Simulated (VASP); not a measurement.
A run of VASP 6.6.1 is set up as follows.

File INCAR:

```
PREC = Accurate
ENCUT = 520
EDIFF = 1E-6
ISMEAR = 1
SIGMA = 0.1
LREAL = F
LASPH = T
NELM = 60
ALGO = Normal
ISIF = 2
LWAVE = F
LCHARG = F
GGA = CA
NBANDS = 21
```

File KPOINTS:

```
Automatic mesh
0
Gamma
  12 12 12
```

POSCAR

```
Ge
1.0
   -2.5384158496      2.5384158496      1.3896117852
    2.5384158496     -2.5384158496      1.3896117852
    2.5384158496      2.5384158496     -1.3896117852
Ge
2
Direct
    0.2500000000      0.7500000000      0.5000000000
    0.5000000000      0.5000000000      0.0000000000
```

Potentials or basis: VASP PAW LDA potentials, release 64 (Ge_d).

Launch:

```bash
$ cat potpaw_LDA.64/Ge_d/POTCAR > POTCAR
$ mpirun -np 1 vasp_std > vasp.out
```

**Question.** What does it give for the band gap on the k mesh?

**Answer.** Zero (bands 14 and 15 overlap by 5.32 eV).

**Question.** Estimate the pressure.

**Answer.** 0.0 GPa.

Cost: the LDA single point behind this (2 atoms in its input) needed 1.7 min on one MPI rank of Intel Xeon Platinum 8259CL (Skylake/Cascade Lake). The host was shared with other jobs, which can slow a run.
